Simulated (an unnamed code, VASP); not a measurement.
# Si3BTe2: VASP beside the unnamed code

```xyz
12
Lattice="3.5781 -0.0634 -0.0226 0.1369 7.4315 -0.1180 0.0777 0.2139 10.9072" Properties=species:S:1:pos:R:3 pbc="T T T"
Si    0.0014    0.0047    0.3551
Si    3.6502    3.6580    0.2723
Si    1.9368    7.4251    1.7185
Si    1.8713    3.7150    1.7769
Si    1.9662    5.7317    9.1423
Si    1.8821    2.0144    9.2023
B     3.7620    5.7139   10.1490
B     3.6779    1.9981   10.2090
Te    1.8365    0.1301    7.4420
Te    1.9185    3.8453    7.3851
Te    1.9024    5.5963    3.4654
Te    1.8604    1.8805    3.5178
```

Change from the starting cell: the structure that the rattled cell fell into.

Alike in both runs: functional PBE; k mesh 6 × 4 × 2; occupations gaussian, width 0.1 eV; no spin polarisation.

The unnamed code relaxed the structure, and its values are those at the end. VASP's run is a single point on that final structure, the one shown.

|  | VASP | unnamed code |
| --- | --- | --- |
| version | VASP 6.6.1 | unnamed code |
| potentials or method | VASP PAW PBE potentials, release 64 (Si, B, Te) | scalar-relativistic, plane waves, PAW |
| plane-wave cutoff (eV) | 520 | 420 |
| valence electrons in the cell | 54 | 94 |

|  | VASP | unnamed code | unnamed code less VASP |
| --- | --- | --- | --- |
| gap on the k mesh at the Fermi level (eV) | none | none | - |
| pressure (GPa) | 0.0 | 0.0 | -0.04 |
| rms of the force components (eV/Å) | 0.012 | 0.008 | -0.0041 |

A gap of «none» marks a metal or a gap that the smearing closes. With one functional, cell and mesh, what is left measures potentials, basis and numerics. VASP's potentials hold 54 valence electrons a cell and the unnamed code's 94, so a difference there can come from the potentials and not from the codes.

Neither program's run includes spin-orbit coupling.

Time and hardware:

|  | VASP | unnamed code |
| --- | --- | --- |
| wall time | not given | 199 s |
| run on | 1 core | 1 thread |
| processor | Intel Xeon 6975P-C (Granite Rapids) | Intel Xeon 6975P-C (Granite Rapids) |
| launch command | `mpirun -np 1 vasp_std > vasp.out` | `dft run input.yaml --threads 1 --pin off --max-ram 2560MiB --backend cpu --events-out ev --progress --plain --runs-dir out` |

Each run was timed once on a host shared with other jobs, which can slow it. The unnamed code's time covers its whole relaxation, of 8 steps. The unnamed code was a development build. These times show the scale of the cost.
